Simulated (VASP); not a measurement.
A run of VASP 6.6.1 is set up as follows.

File INCAR:

```
PREC = Accurate
ENCUT = 520
EDIFF = 1E-6
ISMEAR = -1
SIGMA = 0.1
LREAL = False
LASPH = True
NELM = 100
ALGO = Normal
ISIF = 2
LWAVE = False
LCHARG = True
LELF = True
LVHAR = True
NBANDS = 18
```

KPOINTS

```
regular mesh
0
Gamma
  8 8 6
```

File POSCAR:

```
FePb
1.0
    3.2000000000      0.0000000000      0.0000000000
    0.0000000000      3.2000000000      0.0000000000
    0.0000000000      0.0000000000      4.1000000000
Fe Pb
1 1
Direct
    0.0000000000      0.0000000000      0.0000000000
    0.5000000000      0.5000000000      0.5000000000
```

Potentials or basis: VASP PAW LDA potentials, release 64 (Fe, Pb_d).

Command:

```sh
$ cat potpaw_LDA.64/Fe/POTCAR potpaw_LDA.64/Pb_d/POTCAR > POTCAR
$ mpirun -np 1 vasp_std > vasp.out
```

(1) Estimate the pressure.

(2) Predict the band gap on the k mesh.

Results:

(1) -17.2 GPa.

(2) zero (bands 11 and 12 overlap by 0.55 eV).

Caveat: the cell stands under tension; spin-orbit coupling is left out, which moves the levels of the heavy elements; the run has no spin polarisation.

Timing: the LDA single point behind this (2 atoms in its input) needed 21 s (wall time) on one MPI rank of Intel Xeon Platinum 8259CL (Skylake/Cascade Lake). The host was shared, so the time is rough.
